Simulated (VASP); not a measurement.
# SiTe2 in VASP: notebook, part 2 of 2

VASP 6.6.1.

## 5. Single point, PBE+D3(BJ) (biaxial strain +0.070, then relaxed in part)

INCAR

```
  PREC = Accurate
  ENCUT = 400
  EDIFF = 1E-6
  ISMEAR = 0
  SIGMA = 0.1
  LREAL = F
  LASPH = T
  NELM = 120
  ALGO = Normal
  ISIF = 2
  LWAVE = F
  LCHARG = F
  LDIPOL = T
  IDIPOL = 3
  DIPOL = 0.5 0.5 0.500
  GGA = PE
  IVDW = 12
  NBANDS = 15
  GGA_COMPAT = F
  NELMDL = -8
```

KPOINTS

```
Automatic mesh
0
Gamma
  15 15 1
```

POSCAR

```
SiTe2
1.0
    3.7633387721      0.0000000000      0.0000000000
   -1.8816693861      3.2591469797      0.0000000000
    0.0000000000      0.0000000000     32.0000000000
Si Te
1 2
Direct
    0.0000000000      0.0000000000      0.5000000000
    0.3333333333      0.6666666667      0.5565318679
    0.3333333333      0.6666666667      0.4434681321
```

Potentials or basis: VASP PAW PBE potentials, release 64 (Si, Te).

Command:

```console
$ cat potpaw_PBE.64/Si/POTCAR potpaw_PBE.64/Te/POTCAR > POTCAR
$ mpirun -np 1 vasp_std > vasp.out
```

OUTCAR:

```text
PREC = Accurate
   ENCUT = 400
   EDIFF = 1E-6
   ISMEAR = 0
   LREAL = F
   LASPH = T
   NELM = 120
   ISIF = 2
   GGA = PE
   IVDW = 12
   NELMDL = -8
 IVDW          = 12

 ion  position               nearest neighbor table
   1  0.000  0.000  0.500-   2 2.83   3 2.83   2 2.83   3 2.83   2 2.83   3 2.83
   2  0.333  0.667  0.557-   1 2.83   1 2.83   1 2.83   3 3.62
   3  0.333  0.667  0.443-   1 2.83   1 2.83   1 2.83   2 3.62

  LATTYP: Found a hexagonal cell.
 ALAT       =     3.7633387721
 C/A-ratio  =     8.5030877999

  Lattice vectors:

 A1 = (   3.7633387721,   0.0000000000,   0.0000000000)
 A2 = (  -1.8816693861,   3.2591469797,   0.0000000000)
 A3 = (   0.0000000000,   0.0000000000,  32.0000000000)

Analysis of symmetry for initial positions (statically):
=====================================================================
 Subroutine PRICEL returns:
 Original cell was already a primitive cell.

 Routine SETGRP: Setting up the symmetry group for a
 hexagonal supercell.

 Subroutine GETGRP returns: Found 12 space group operations
 (whereof 12 operations were pure point group operations)
 out of a pool of 24 trial point group operations.

The static configuration has the point symmetry D_3h.
[... 593 lines left out ...]
      3     -10.2812      2.00000
      4      -7.0165      2.00000
      5      -6.8137      2.00000
      6      -5.9945      2.00000
      7      -4.7606      2.00000
      8      -2.9209      1.98416
      9      -2.9086      1.97480
     10      -0.5390      0.00000
     11       1.0497      0.00000
     12       1.4486      0.00000
     13       3.8375      0.00000
     14       4.2220      0.00000
     15       4.7777      0.00000

 [... further k-points ...]

------------------------ aborting loop because EDIFF is reached ----------------------------------------

 vacuum level on the upper side and lower side of the slab       (xc-potential included)        -0.028        -0.028

 Edisp (eV)   -0.89350

 E8    (eV) :    -0.4199

  FORCE on cell =-STRESS in cart. coord.  units (eV):
  Direction    XX          YY          ZZ          XY          YZ          ZX
  --------------------------------------------------------------------------------------
  -------------------------------------------------------------------------------------
  Total      -2.71698    -2.71698     0.02331     0.00000     0.00000    -0.00000
  in kB     -11.09099   -11.09099     0.09513     0.00000     0.00000    -0.00000
  external pressure =       -7.36 kB  Pullay stress =        0.00 kB

 VOLUME and BASIS-vectors are now :
 -----------------------------------------------------------------------------
  energy-cutoff  :      400.00
  volume of cell :      392.49
      direct lattice vectors                 reciprocal lattice vectors
     3.763338772  0.000000000  0.000000000     0.265721494  0.153414376  0.000000000
    -1.881669386  3.259146980  0.000000000     0.000000000  0.306828752  0.000000000
     0.000000000  0.000000000 32.000000000     0.000000000  0.000000000  0.031250000

 POSITION                                       TOTAL-FORCE (eV/Angst)
 -----------------------------------------------------------------------------------
      0.00000      0.00000     16.00000         0.000000      0.000000      0.000000
     -0.00000      2.17276     17.80902        -0.000000      0.000000      0.009845
     -0.00000      2.17276     14.19098         0.000000     -0.000000     -0.009845
 -----------------------------------------------------------------------------------
    total drift:                                0.000001     -0.000000     -0.000000

  FREE ENERGIE OF THE ION-ELECTRON SYSTEM (eV)
  ---------------------------------------------------
  free  energy   TOTEN  =       -11.6025389661 eV

  energy  without entropy=      -11.5829995939  energy(sigma->0) =      -11.59276928

 vacuum level on the upper side and lower side of the slab         2.382         2.382
```

OSZICAR:

```text
N       E                     dE             d eps       ncg     rms          rms(c)
DAV:   1     0.921798616207E+02    0.92180E+02   -0.37171E+03   810   0.568E+02
DAV:   2    -0.166473182797E+01   -0.93845E+02   -0.86806E+02  1331   0.108E+02
DAV:   3    -0.105029983465E+02   -0.88383E+01   -0.86833E+01  1076   0.412E+01
[... 16 lines left out ...]
DAV:  20    -0.107090249398E+02   -0.99029E-05   -0.15632E-07   763   0.160E-03    0.316E-03
DAV:  21    -0.107090336240E+02   -0.86842E-05   -0.18519E-07   749   0.110E-03    0.136E-03
DAV:  22    -0.107090368413E+02   -0.32174E-05   -0.57216E-08   770   0.617E-04    0.414E-04
DAV:  23    -0.107090382556E+02   -0.14142E-05   -0.21462E-08   749   0.388E-04    0.338E-04
DAV:  24    -0.107090385367E+02   -0.28110E-06   -0.37145E-09   909   0.199E-04
   1 F= -.11602539E+02 E0= -.11592769E+02  d E =-.195394E-01
```

Wall time 5.3 min (1 thread of Intel Xeon 8481C, shared host); peak memory 0.46 GiB.

What came out:

```
Free energy                : -11.6025 eV
Largest force              : 0.010 eV/Å
Band gap on the k mesh     : zero (bands 8 and 9 overlap by 1.50 eV)
Dispersion energy per atom : -0.298 eV
```

Forces in eV/Å, atoms in the order of the input:
```
Si   0.000  0.000  0.000
Te   0.000  0.000  0.010
Te   0.000  0.000 -0.010
```

Caveat: the cell differs from its parent crystal (biaxial strain +0.070, then relaxed in part); spin-orbit coupling is left out, which moves the levels of the heavy elements.

## 6. Single point, PBE+D3(BJ) (strain along x +0.050, then relaxed in part)

INCAR

```
PREC = Accurate
ENCUT = 400
EDIFF = 1E-6
ISMEAR = 0
SIGMA = 0.1
LREAL = F
LASPH = T
NELM = 120
ALGO = Normal
ISIF = 2
LWAVE = F
LCHARG = F
LDIPOL = T
IDIPOL = 3
DIPOL = 0.5 0.5 0.500
GGA = PE
IVDW = 12
NBANDS = 15
GGA_COMPAT = F
NELMDL = -8
```

KPOINTS

```
regular mesh
0
Gamma
  12 12 1
```

POSCAR

```
SiTe2
1.0
    3.7051331487      0.0000000000      0.0000000000
   -1.8525665743      3.0559423154      0.0000000000
    0.0000000000      0.0000000000     32.0000000000
Si Te
1 2
Direct
   -0.0043225997     -0.0086451995      0.5000000000
    0.3354946332      0.6709892664      0.5585140172
    0.3354946332      0.6709892664      0.4414859828
```

Potentials or basis: VASP PAW PBE potentials, release 64 (Si, Te).

Command:

```console
$ cat potpaw_PBE.64/Si/POTCAR potpaw_PBE.64/Te/POTCAR > POTCAR
$ mpirun -np 1 vasp_std > vasp.out
```

Run time: 2.7 min. Hardware: 1 thread of Intel Xeon 8481C, shared host; peak memory 0.41 GiB.

Results (log left out):

```
Free energy                : -11.7692 eV
Largest force              : 0.012 eV/Å
Band gap on the k mesh     : zero (bands 8 and 9 overlap by 2.07 eV)
Dispersion energy per atom : -0.318 eV
```

Forces in eV/Å, atoms in the order of the input:
```
Si   0.000 -0.001  0.000
Te   0.000  0.000  0.012
Te   0.000  0.000 -0.012
```

Levels at points of the mesh, in eV from the Fermi level:
```tsv
k point	band 5	band 6	band 7	band 8	band 9	band 10	band 11	band 12
(0.00, 0.00, 0.00)	0.14	0.61	1.26	1.42	1.80	3.32	3.60	4.11
(0.50, 0.00, 0.00)	-3.97	-1.48	-1.08	-0.71	0.12	2.15	2.79	4.30
(0.00, 0.50, 0.00)	-3.88	-2.07	-1.16	-0.54	-0.50	1.65	2.52	3.79
```

Caveat: the cell differs from its parent crystal (strain along x +0.050, then relaxed in part); spin-orbit coupling is left out, which moves the levels of the heavy elements.

## 7. The runs side by side

```tsv
cell	k mesh	gap on the mesh (eV)	largest force (eV/Å)
a = 3.248, b = 3.248, c = 32.000 Å, angles 90.0, 90.0, 120.0°, 3 atoms, atomic positions A	6 × 6 × 1	none	7.32
a = 3.376, b = 3.376, c = 32.000 Å, angles 90.0, 90.0, 120.0°, 3 atoms, atomic positions B	15 × 15 × 1	none	0.01
a = 3.447, b = 3.447, c = 32.000 Å, angles 90.0, 90.0, 120.0°, 3 atoms, atomic positions C	15 × 15 × 1	none	-
a = 3.763, b = 3.763, c = 32.000 Å, angles 90.0, 90.0, 120.0°, 3 atoms, atomic positions D	15 × 15 × 1	none	0.01
a = 3.705, b = 3.574, c = 32.000 Å, angles 90.0, 90.0, 121.2°, 3 atoms, atomic positions E	12 × 12 × 1	none	0.01
```

Alike in all rows: task single point; level PBE+D3(BJ); potentials or basis VASP PAW PBE potentials, release 64 (Si, Te); no spin polarisation; cutoff (eV) 400; smearing gaussian 0.1 eV.

Caveats: some runs use coarse meshes; spin-orbit coupling is left out, which moves the levels of the heavy elements.

Total energies depend on the potentials used, so only differences within one code and one set of settings carry meaning.
